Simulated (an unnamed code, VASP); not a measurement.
PCS4: VASP beside the unnamed code

```
P C S
1.0
     3.29013    0.00000    0.00000
     0.00000    3.29013    0.00000
     0.00000    0.00000   12.62148
P C S
1 1 4
Cartesian
  0.0000 0.0000 0.0000
  1.6451 1.6451 6.3107
  1.6451 1.6451 2.2841
  0.0000 0.0000 8.2349
  0.0000 0.0000 4.3865
  1.6451 1.6451 10.3373
```

Change from the starting cell: species swapped into the Ti4CuAg type (P4/mmm, No. 123).

Alike in both runs: task relaxation of cell and atoms; functional PBE; dispersion D3(BJ); k mesh 6 × 6 × 2; occupations gaussian, width 0.1 eV; no spin polarisation.

|  | VASP | unnamed code |
| --- | --- | --- |
| version | VASP 6.6.1 | unnamed code |
| potentials or method | VASP PAW PBE potentials, release 64 (P, C_h, S), cutoff 910 eV | scalar-relativistic, plane waves, PAW |
| valence electrons in the cell | 33 | 33 |

The unnamed code gave:

- gap on the k mesh at the Fermi level, each at its own relaxed structure (eV): none
- relaxed volume (Å³/atom): 15.32
- relaxed cell length with the largest relative difference (Å): 3.027

Task: What did VASP give for the same quantities?

Result: gap on the k mesh at the Fermi level, each at its own relaxed structure (eV): none; relaxed volume (Å³/atom): 15.59; relaxed cell length with the largest relative difference (Å): 3.065.

A gap of «none» marks a metal or a gap that the smearing closes. The unnamed code's warnings: dispersion switch in reach, relaxed geometry near dispersion switch.

Noted on VASP's run: the cutoff is short for stress, so the pressure is rough; the volume moved by over 15 %.

Time and hardware:

- unnamed code: 60 s of wall time on 1 thread of an Intel Xeon at 2.7 GHz, started by `dft run input.yaml --threads 1 --pin off --max-ram 2560MiB --backend cpu --events-out ev --progress --plain --runs-dir out`.

Each time is that of a single run on a host shared with other jobs, which can slow it. The unnamed code's time covers its whole relaxation, of 12 steps. The unnamed code was a development build. These times show the scale of the cost.
